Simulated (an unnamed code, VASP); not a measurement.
Al in VASP and in the unnamed code

The input INCAR:

```
SYSTEM = Al
ALGO = Normal
EDIFF = 1E-6
ENCUT = 500
GGA = PE
GGA_COMPAT = .False.
ISIF = 2
ISMEAR = -1
IVDW = 12
LASPH = .True.
LCHARG = .False.
LREAL = .False.
LWAVE = .False.
NBANDS = 18
NELM = 120
PREC = Accurate
SIGMA = 0.15
```

KPOINTS

```
k-points
0
Gamma
  24 24 5
  0 0 0
```

Contents of POSCAR:

```
Al
1.0
    1.9913628294     -1.9913628294      0.0000000000
    1.9913628294      0.0000000000     -1.9913628294
    8.2541264521      8.2541264521      8.2541264521
Al
6
Direct
    0.6666666667      0.6666666667      0.0804027968
    0.0000000000      0.0000000000      0.8845916031
    0.3333333333      0.3333333333      0.2412405581
    0.6666666667      0.6666666667      0.5629160806
    0.0000000000      0.0000000000      0.4020783193
    0.3333333333      0.3333333333      0.7237538418
```

Input for the unnamed code:

```yaml
crystal:
  lattice:
    - [1.9913628294, -1.9913628294, 0.0]
    - [1.9913628294, 0.0, -1.9913628294]
    - [8.2541264521, 8.2541264521, 8.2541264521]
  atoms:
    - { symbol: Al, position: [0.6666666667, 0.6666666667, 0.0804027968] }
    - { symbol: Al, position: [0.0, 0.0, 0.8845916031] }
    - { symbol: Al, position: [0.3333333333, 0.3333333333, 0.2412405581] }
    - { symbol: Al, position: [0.6666666667, 0.6666666667, 0.5629160806] }
    - { symbol: Al, position: [0.0, 0.0, 0.4020783193] }
    - { symbol: Al, position: [0.3333333333, 0.3333333333, 0.7237538418] }
basis:
  ecutwfc: 420
kpoints:
  mp_grid: { grid: [24, 24, 5] }
hamiltonian:
  xc: pbe
  dispersion: d3bj
scf:
  occupations: { method: fermi_dirac, width: 0.001 }
  mixing: { preconditioner: none }
output:
  forces: true
  eigenvalues: true
  stress: true
```

Alike in both runs: task single point; functional PBE; dispersion D3(BJ); k mesh 24 × 24 × 5; no spin polarisation.

|  | VASP | unnamed code |
| --- | --- | --- |
| version | VASP 6.6.1 | unnamed code |
| potentials or method | VASP PAW PBE potentials, release 64 (Al) | scalar-relativistic, plane waves, PAW |
| plane-wave cutoff (eV) | 500 | 420 |
| occupations | fermi-dirac, width 0.15 eV | fermi-dirac, width 0.001 eV |
| valence electrons in the cell | 18 | 18 |

```tsv
	VASP	unnamed code	unnamed code less VASP
gap on the k mesh at the Fermi level (eV)	none	none	-
pressure (GPa)	-1.5	-1.7	-0.14
traceless stress, the component that is largest in VASP (GPa)	-0.34	-0.21	+0.130
rms of the force components (eV/Å)	0.219	0.218	-0.0003
```

Atom by atom the forces differ by 0.003 eV/Å (rms over components). A gap of «none» marks a metal or a gap that the smearing closes.

Cost of the runs:

|  | VASP | unnamed code |
| --- | --- | --- |
| wall time | not given | 6 s |
| run on | 1 core | 2 threads |
| processor | virtual AMD Turin | Intel Xeon 6975P-C (Granite Rapids) |
| launch command | `mpirun -np 1 vasp_std > vasp.out` | `dft run input.yaml --threads 2 --pin off --max-ram 5120MiB --backend cpu --events-out ev --progress --plain --runs-dir out` |

Each time is that of a single run on a host shared with other jobs, which can slow it. A time includes anything else that the run computed. The unnamed code was a development build.
